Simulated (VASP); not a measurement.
# Cr3O2 (P-3m1) in VASP: further runs

Cr3O2 is run at these levels: PBE; tasks: single point.

Everything below comes from runs of VASP 6.6.1. Logs are shortened: lines on timing, memory, paths and dates and some standing lists are left out, and cuts for length are marked.

### 1 The cell of the first run

Symmetry: P-3m1, No. 164, trigonal system. Conventional cell: a = 3.316 Å, b = 3.316 Å, c = 5.160 Å, α = 90.00°, β = 90.00°, γ = 120.00°. Within 3.0 Å of Cr (site symmetry -3m) lie 6 O at 2.29 Å and 6 Cr at 2.65 Å. Within 2.7 Å of Cr (site symmetry 3m) lie 4 O at 2.00 to 2.06 Å and 6 Cr at 2.43 to 2.65 Å. Within 2.6 Å of O (site symmetry 3m) lie 7 Cr at 2.00 to 2.29 Å.

### 2 Single point, PBE, collinear spin, ferromagnetic start

The input, INCAR:

```
SYSTEM = Cr3O2
PREC = Accurate ; ENCUT = 520
EDIFF = 1E-6 ; ISMEAR = 0
SIGMA = 0.1 ; LREAL = .False.
LASPH = .True. ; NELM = 150
ALGO = Normal ; ISIF = 2
LWAVE = .False. ; LCHARG = .False.
ISPIN = 2 ; MAGMOM = 3 3 3 0 0
LORBIT = 11 ; LMAXMIX = 4
GGA = PE ; NBANDS = 36
```

The input, KPOINTS:

```
regular mesh
0
Gamma
  6 6 4
  0 0 0
```

The input, POSCAR:

```
Cr3O2
1.0
    3.3164147137      0.0000000000      0.0000000000
   -1.6582073569      2.8720993916      0.0000000000
    0.0000000000      0.0000000000      5.1598025876
Cr O
3 2
Direct
    0.0000000000      0.0000000000      0.0000000000
    0.3333333333      0.6666666667      0.6450000000
    0.6666666667      0.3333333333      0.3550000000
    0.3333333333      0.6666666667      0.2450000000
    0.6666666667      0.3333333333      0.7550000000
```

Potentials or basis: VASP PAW PBE potentials, release 64 (Cr_pv, O).

Started as:

```console
$ cat potpaw_PBE.64/Cr_pv/POTCAR potpaw_PBE.64/O/POTCAR > POTCAR
$ mpirun -np 1 vasp_std > vasp.out
```

OUTCAR:

```text
SYSTEM = Cr3O2
   PREC = Accurate
   ENCUT = 520
   EDIFF = 1E-6
   ISMEAR = 0
   LREAL = .False.
   LASPH = .True.
   NELM = 150
   ISIF = 2
   ISPIN = 2
   LORBIT = 11
   GGA = PE

 ion  position               nearest neighbor table
   1  0.000  0.000  0.000-   4 2.29   5 2.29   5 2.29   4 2.29   5 2.29   4 2.29   2 2.65   3 2.65
                             2 2.65   3 2.65   3 2.65   2 2.65
   2  0.333  0.667  0.645-   5 2.00   5 2.00   5 2.00   4 2.06   3 2.43   3 2.43   3 2.43   1 2.65
                             1 2.65   1 2.65
   3  0.667  0.333  0.355-   4 2.00   4 2.00   4 2.00   5 2.06   2 2.43   2 2.43   2 2.43   1 2.65
                             1 2.65   1 2.65
   4  0.333  0.667  0.245-   3 2.00   3 2.00   3 2.00   2 2.06   1 2.29   1 2.29   1 2.29
   5  0.667  0.333  0.755-   2 2.00   2 2.00   2 2.00   3 2.06   1 2.29   1 2.29   1 2.29

  LATTYP: Found a hexagonal cell.
 ALAT       =     3.3164147137
 C/A-ratio  =     1.5558375635

  Lattice vectors:

 A1 = (   3.3164147137,   0.0000000000,   0.0000000000)
 A2 = (  -1.6582073569,   2.8720993916,   0.0000000000)
 A3 = (   0.0000000000,   0.0000000000,   5.1598025876)

Analysis of symmetry for initial positions (statically):
=====================================================================
 Subroutine PRICEL returns:
 Original cell was already a primitive cell.

 Routine SETGRP: Setting up the symmetry group for a
 hexagonal supercell.

 Subroutine GETGRP returns: Found 12 space group operations
 (whereof 12 operations were pure point group operations)
 out of a pool of 24 trial point group operations.

The static configuration has the point symmetry D_3d.

Analysis of symmetry for dynamics (positions and initial velocities):
=====================================================================
 Subroutine PRICEL returns:
 Original cell was already a primitive cell.

 Routine SETGRP: Setting up the symmetry group for a
 hexagonal supercell.

 Subroutine GETGRP returns: Found 12 space group operations
 (whereof 12 operations were pure point group operations)
 out of a pool of 24 trial point group operations.

The dynamic configuration has the point symmetry D_3d.

Analysis of structural, dynamic, and magnetic symmetry:
=====================================================================
 Subroutine PRICEL returns:
 Original cell was already a primitive cell.

 Routine SETGRP: Setting up the symmetry group for a
 hexagonal supercell.

 Subroutine GETGRP returns: Found 12 space group operations
 (whereof 12 operations were pure point group operations)
 out of a pool of 24 trial point group operations.

The overall configuration has the point symmetry D_3d.

 Subroutine INISYM returns: Found 12 space group operations
 (whereof 12 operations are pure point group operations),
 and found     1 'primitive' translations

----------------------------------------------------------------------------------------

                                     Primitive cell

  volume of cell :      49.1475

  direct lattice vectors                    reciprocal lattice vectors
     3.316414714  0.000000000  0.000000000     0.301530444  0.174088683  0.000000000
    -1.658207357  2.872099392  0.000000000     0.000000000  0.348177366  0.000000000
     0.000000000  0.000000000  5.159802588     0.000000000  0.000000000  0.193805864

  length of vectors
     3.316414714  3.316414714  5.159802588     0.348177366  0.348177366  0.193805864

  position of ions in fractional coordinates (direct lattice)
     0.000000000  0.000000000  0.000000000
     0.333333333  0.666666667  0.645000000
     0.666666667  0.333333333  0.355000000
     0.333333333  0.666666667  0.245000000
     0.666666667  0.333333333  0.755000000

  ion indices of the primitive-cell ions
   primitive index   ion index
                 1           1
                 2           2
                 3           3
                 4           4
                 5           5

----------------------------------------------------------------------------------------

 KPOINTS: regular mesh

Automatic generation of k-mesh.
 Grid dimensions read from file:
 generate k-points for:    6    6    4

 Generating k-lattice:

  Cartesian coordinates                     Fractional coordinates (reciprocal lattice)
     0.050255074  0.029014780  0.000000000     0.166666667  0.000000000  0.000000000
     0.000000000  0.058029561  0.000000000     0.000000000  0.166666667  0.000000000
     0.000000000  0.000000000  0.048451466     0.000000000  0.000000000  0.250000000

  Length of vectors
     0.058029561  0.058029561  0.048451466

  Shift w.r.t. Gamma in fractional coordinates (k-lattice)
     0.000000000  0.000000000  0.000000000

 Subroutine IBZKPT returns following result:
 ===========================================

 Found     24 irreducible k-points:

 Following reciprocal coordinates:
            Coordinates               Weight
  0.000000  0.000000  0.000000      1.000000
  0.166667  0.000000  0.000000      6.000000
  0.333333 -0.000000  0.000000      6.000000
  0.500000  0.000000  0.000000      3.000000
  0.166667  0.166667  0.000000      6.000000
  0.333333  0.166667  0.000000     12.000000
[... 16 lines left out ...]
  0.333333  0.166667  0.500000     12.000000
  0.333333  0.333333  0.500000      2.000000
   k-points           NKPTS =     24   k-points in BZ     NKDIM =     24   number of bands    NBANDS=     36
   number of dos      NEDOS =    301   number of ions     NIONS =      5
   total plane-waves  NPLWV =  31360
   dimension x,y,z NGX =    28 NGY =   28 NGZ =   40
   dimension x,y,z NGXF=    56 NGYF=   56 NGZF=   80
   ions per type =               3   2
   NGX,Y,Z   is equivalent  to a cutoff of  14.04, 14.04, 12.89 a.u.
   NGXF,Y,Z  is equivalent  to a cutoff of  28.07, 28.07, 25.78 a.u.
 SYSTEM =  Cr3O2
   PREC   = accura    normal or accurate (medium, high low for compatibility)
   ISTART =      0    job   : 0-new  1-cont  2-samecut
   ICHARG =      2    charge: 1-file 2-atom 10-const
   ISPIN  =      2    spin polarized calculation?
   LNONCOLLINEAR =      F non collinear calculations
   LSORBIT =      F    spin-orbit coupling
   LASPH  =      T    aspherical Exc in radial PAW
   ENCUT  =  520.0 eV  38.22 Ry    6.18 a.u.   6.17  6.17  9.59*2*pi/ulx,y,z
   NELM   =    150;   NELMIN=  2; NELMDL= -5     # of ELM steps
   EDIFF  = 0.1E-05   stopping-criterion for ELM
   LREAL  =      F    real-space projection
   EDIFFG = 0.1E-04   stopping-criterion for IOM
   NSW    =      0    number of steps for IOM
   IBRION =     -1    ionic relax: 0-MD 1-quasi-New 2-CG
   NFREE  =      0    steps in history (QN), initial steepest desc. (CG)
   ISIF   =      2    stress and relaxation
   ISYM   =      2    0-nonsym 1-usesym 2-fastsym
   POTIM  = 0.5000    time-step for ionic-motion
   TEBEG  =    0.0;   TEEND  =   0.0 temperature during run
   PSTRESS=    0.0 pullay stress
   NELECT =      48.0000    total number of electrons
   NUPDOWN=      -1.0000    fix difference up-down
   EMIN   =  10.00;   EMAX   =-10.00  energy-range for DOS
   EFERMI =   0.00;   METHOD = LEGACY
   ISMEAR =     0;   SIGMA  =   0.10  broadening in eV -4-tet -1-fermi 0-gaus
   EFERMI_NEDOS =   21; number of points for ismear=-14 and -15
   IALGO  =     38    algorithm
   IMIX   =      4    mixing-type and parameters
     AMIX     =   0.40;   BMIX     =  1.00
     AMIX_MAG =   1.60;   BMIX_MAG =  1.00
  volume/ion in A,a.u.               =       9.83        66.33
  Fermi-wavevector in a.u.,A,eV,Ry     =   1.624257  3.069401 35.895043  2.638211
  Thomas-Fermi vector in A             =   2.717573
   LORBIT       =     11    0 simple, 1 ext, 2 COOP (PROOUT), +10 PAW based schemes
   GGA     = PE    functional components
   LHFCALC =     F    Hartree Fock is set to
   AEXX    =    0.0000 exact exchange contribution
   IVDW    =     0    specifies the selected vdW correction
   LEPSILON=     F    determine dielectric tensor
   LRPA    =     F    only Hartree local field effects (RPA)
 spin polarized calculation
 Gauss-broadening in eV      SIGMA  =   0.10
  energy-cutoff  :      520.00
  volume of cell :       49.15
 maximum number of plane-waves:      1339
 NGX is ok and might be reduce to    28

 number of electron      47.9999994 magnetization       2.0434015

 Free energy of the ion-electron system (eV)
  ---------------------------------------------------
  ext. energy  EPLUGINS =         0.00000000
  ---------------------------------------------------
  free energy    TOTEN  =       -39.00686173 eV

  energy without entropy =      -38.97994658  energy(sigma->0) =      -38.99340416

 E-fermi :  10.7040     XC(G=0): -13.0955

 val. band max:       10.7014122452   @ k =   0.3333   0.1667   0.5000
 cond. band min:      10.7132269117   @ k =   0.3333   0.3333   0.2500
 fundamental gap:      0.0118146665
 Fermi energy:        10.7039759593

 spin component 1

 k-point     1 :       0.0000    0.0000    0.0000
  band No.  band energies     occupation
      1     -33.4905      1.00000
      2     -33.4905      1.00000
      3     -33.4274      1.00000
      4     -33.2406      1.00000
      5     -33.2406      1.00000
      6     -33.1507      1.00000
[... 28 lines left out ...]
     35      16.4798      0.00000
     36      17.2203      0.00000

 k-point     2 :       0.1667    0.0000    0.0000
  band No.  band energies     occupation
      1     -33.5401      1.00000
      2     -33.5085      1.00000
      3     -33.4655      1.00000
      4     -33.2313      1.00000
      5     -33.2116      1.00000
      6     -33.1193      1.00000
[... 28 lines left out ...]
     35      16.9141      0.00000
     36      17.2196      0.00000
[... 817 lines left out ...]
     35      17.2143      0.00000
     36      17.2973      0.00000

 k-point    24 :       0.3333    0.3333    0.5000
  band No.  band energies     occupation
      1     -33.6101      1.00000
      2     -33.5957      1.00000
      3     -33.5957      1.00000
      4     -33.2122      1.00000
      5     -33.1042      1.00000
      6     -33.1042      1.00000
[... 28 lines left out ...]
     35      16.9690      0.00000
     36      17.2182      0.00000
 Fermi energy:        10.7039759593

 spin component 2

 k-point     1 :       0.0000    0.0000    0.0000
  band No.  band energies     occupation
      1     -32.9245      1.00000
      2     -32.6623      1.00000
      3     -32.6623      1.00000
      4     -32.3657      1.00000
      5     -32.3334      1.00000
      6     -32.3334      1.00000
[... 28 lines left out ...]
     35      16.6959      0.00000
     36      18.0077      0.00000

 k-point     2 :       0.1667    0.0000    0.0000
  band No.  band energies     occupation
      1     -32.9283      1.00000
      2     -32.6936      1.00000
      3     -32.6711      1.00000
      4     -32.3653      1.00000
      5     -32.3565      1.00000
      6     -32.3414      1.00000
[... 28 lines left out ...]
     35      17.1838      0.00000
     36      18.0079      0.00000
[... 817 lines left out ...]
     35      17.5262      0.00000
     36      18.0107      0.00000

 k-point    24 :       0.3333    0.3333    0.5000
  band No.  band energies     occupation
      1     -32.9270      1.00000
      2     -32.7526      1.00000
      3     -32.7526      1.00000
      4     -32.4075      1.00000
      5     -32.4075      1.00000
      6     -32.3966      1.00000
[... 28 lines left out ...]
     35      17.3112      0.00000
     36      17.6933      0.00000

------------------------ aborting loop because EDIFF is reached ----------------------------------------

  FORCE on cell =-STRESS in cart. coord.  units (eV):
  Direction    XX          YY          ZZ          XY          YZ          ZX
  --------------------------------------------------------------------------------------
  -------------------------------------------------------------------------------------
  Total        0.0842128      0.0842128      3.6692344     -0.0000000      0.0000000      0.0000000
  in kB        2.7452833      2.7452833    119.6147267     -0.0000000      0.0000000      0.0000000
  external PRESSURE =      41.7017645 kB  Pullay stress =       0.0000000 kB

 VOLUME and BASIS-vectors are now :
 -----------------------------------------------------------------------------
  energy-cutoff  :      520.00
  volume of cell :       49.15
      direct lattice vectors                 reciprocal lattice vectors
     3.316414714  0.000000000  0.000000000     0.301530444  0.174088683  0.000000000
    -1.658207357  2.872099392  0.000000000     0.000000000  0.348177366  0.000000000
     0.000000000  0.000000000  5.159802588     0.000000000  0.000000000  0.193805864

 POSITION                                       TOTAL-FORCE (eV/Angst)
 -----------------------------------------------------------------------------------
      0.00000      0.00000      0.00000        -0.000000      0.000000      0.000000
     -0.00000      1.91473      3.32807         0.000000      0.000000      0.922166
      1.65821      0.95737      1.83173        -0.000000      0.000000     -0.922166
     -0.00000      1.91473      1.26415        -0.000000      0.000000     -0.331683
      1.65821      0.95737      3.89565         0.000000     -0.000000      0.331683
 -----------------------------------------------------------------------------------
    total drift:                                0.000000      0.000000     -0.000000

  FREE ENERGIE OF THE ION-ELECTRON SYSTEM (eV)
  ---------------------------------------------------
  free  energy   TOTEN  =       -39.0068617330 eV

  energy  without entropy=      -38.9799465794  energy(sigma->0) =      -38.99340416

 total charge

# of ion       s       p       d       tot
------------------------------------------
    1        0.228   6.173   4.303  10.705
    2        0.295   6.316   4.439  11.049
    3        0.295   6.316   4.439  11.049
    4        1.573   3.416   0.000   4.989
    5        1.573   3.416   0.000   4.989
--------------------------------------------------
tot          3.963  25.638  13.180  42.781

 magnetization (x)

# of ion       s       p       d       tot
------------------------------------------
    1        0.008   0.007  -0.214  -0.198
    2        0.011   0.015   1.075   1.102
    3        0.011   0.015   1.075   1.102
    4        0.007  -0.036   0.000  -0.028
    5        0.007  -0.036   0.000  -0.028
--------------------------------------------------
tot          0.046  -0.033   1.937   1.949
```

It took 3.4 min on 1 thread of Intel Xeon 6975P-C (Granite Rapids), shared host; peak memory 0.23 GiB.

Results:

```yaml
Free_energy: -39.0069 eV
Pressure: 4.2 GPa
Largest_force: 0.922 eV/Å
Net_moment: 2.04 μB per cell
Site_moments: Cr -0.20, +1.10 (each value once); O -0.03 μB
Valence_electrons_inside_the_program's_atomic_spheres: Cr 10.71, 11.05 (each value once); O 4.99
```

Forces in eV/Å, atoms in the order of the input:
```
Cr   0.000  0.000  0.000
Cr   0.000  0.000  0.922
Cr   0.000  0.000 -0.922
O    0.000  0.000 -0.332
O    0.000  0.000  0.332
```

Levels at points of the mesh, in eV from the Fermi level:
Spin up:
```csv
k point,band 21,band 22,band 23,band 24,band 25,band 26,band 27,band 28,band 29,band 30
"(0.00, 0.00, 0.00)",-1.56,-0.18,-0.18,0.14,0.14,0.26,0.26,0.42,0.56,0.56
"(0.50, 0.00, 0.00)",-1.77,-1.26,-1.03,-0.60,-0.35,-0.15,0.14,0.32,0.46,1.43
"(0.00, 0.00, 0.50)",-1.78,-1.21,-0.78,-0.78,-0.69,0.46,0.62,1.23,1.23,1.31
"(0.50, 0.00, 0.50)",-1.71,-0.93,-0.78,-0.04,0.16,0.20,0.26,0.34,0.76,1.03
```
Spin down:
```
           k point  band 21  band 22  band 23  band 24  band 25  band 26
(0.00, 0.00, 0.00)    -1.43     0.09     0.09     0.54     0.54     0.98
(0.50, 0.00, 0.00)    -1.16    -0.91    -0.13     0.02     0.37     0.42
(0.00, 0.00, 0.50)    -1.65    -1.34    -0.62    -0.03    -0.03     0.89
(0.50, 0.00, 0.50)    -0.90    -0.77    -0.12     0.20     0.69     0.87
```

Caveat: the k points lie up to 0.36 Å⁻¹ apart; the run started ferromagnetic, and an antiferromagnetic order may lie lower in energy.

### 3 Single point, PBE, collinear spin, ferrimagnetic start

This run uses another cell than the first one, of 10.57 Å³/atom.

The input, INCAR:

```
SYSTEM = Cr3O2
ALGO = Normal
EDIFF = 1E-7
ENCUT = 520
GGA = PE
ISIF = 2
ISMEAR = 0
ISPIN = 2
LASPH = .True.
LCHARG = .True.
LELF = .True.
LMAXMIX = 4
LORBIT = 11
LREAL = .False.
LVHAR = .True.
LWAVE = .False.
MAGMOM = 3.15 -1.05 -1.05 0 0
NBANDS = 36
NELM = 150
PREC = Accurate
SIGMA = 0.1
```

The input, KPOINTS:

```
k-points
0
Gamma
  6 6 4
  0 0 0
```

The input, POSCAR:

```
Cr3O2
1.0
    2.8895092494      0.0000000000      0.0000000000
   -1.4447546247      2.5023884144      0.0000000000
    0.0000000000      0.0000000000      7.3059209455
Cr O
3 2
Direct
    0.0000000000      0.0000000000      0.0000000000
    0.3333333333      0.6666666667      0.5993771307
    0.6666666667      0.3333333333      0.4006228693
    0.3333333333      0.6666666667      0.1495415039
    0.6666666667      0.3333333333      0.8504584961
```

Potentials or basis: VASP PAW PBE potentials, release 64 (Cr_pv, O).

Started as:

```console
$ cat potpaw_PBE.64/Cr_pv/POTCAR potpaw_PBE.64/O/POTCAR > POTCAR
$ mpirun -np 1 vasp_std > vasp.out
```

Run time: 8.7 min. Hardware: 1 thread of Intel Xeon 6975P-C (Granite Rapids), shared host; peak memory 0.24 GiB.

The run converged. Its results:

| Item | Value |
| --- | --- |
| Free energy | -41.8086 eV |
| Pressure | -6.6 GPa |
| Largest force | 0.867 eV/Å |
| Net moment | -0.34 μB per cell |
| Site moments | Cr -0.31, -0.01 (each value once); O +0.00 μB |
| Valence electrons inside the program's atomic spheres | Cr 10.81, 11.00 (each value once); O 5.00 |

Forces in eV/Å, atoms in the order of the input:
```
Cr   0.000  0.000  0.000
Cr   0.000  0.000  0.664
Cr   0.000  0.000 -0.664
O    0.000  0.000  0.867
O    0.000  0.000 -0.867
```

Stress tensor (GPa, compression positive):
```
-11.84   0.00   0.00
  0.00 -11.84   0.00
  0.00   0.00   3.93
```

Levels at points of the mesh, in eV from the Fermi level:
Spin up:
| k point | band 21 | band 22 | band 23 | band 24 | band 25 | band 26 | band 27 | band 28 |
| --- | --- | --- | --- | --- | --- | --- | --- | --- |
| (0.00, 0.00, 0.00) | -1.83 | -1.40 | -1.40 | -0.66 | -0.66 | 0.75 | 1.18 | 1.18 |
| (0.50, 0.00, 0.00) | -1.35 | -0.84 | 0.34 | 0.34 | 0.41 | 0.98 | 1.00 | 1.04 |
| (0.00, 0.00, 0.50) | -1.82 | -1.57 | -1.57 | -0.68 | -0.68 | 0.72 | 1.44 | 1.44 |
| (0.50, 0.00, 0.50) | -1.43 | -0.66 | 0.26 | 0.34 | 0.42 | 0.97 | 1.00 | 1.13 |
Spin down:
```
           k point  band 22  band 23  band 24  band 25  band 26  band 27
(0.00, 0.00, 0.00)    -1.41    -1.41    -0.59    -0.59    -0.24     1.14
(0.50, 0.00, 0.00)    -1.20     0.28     0.29     0.33     0.39     0.99
(0.00, 0.00, 0.50)    -1.58    -1.58    -0.61    -0.61    -0.29     1.43
(0.50, 0.00, 0.50)    -1.05     0.16     0.29     0.41     0.42     0.95
```

Caveat: the k points lie up to 0.42 Å⁻¹ apart. With open d or f shells a metallic result of PBE can be an artefact of self-interaction; +U or a hybrid may open a gap.
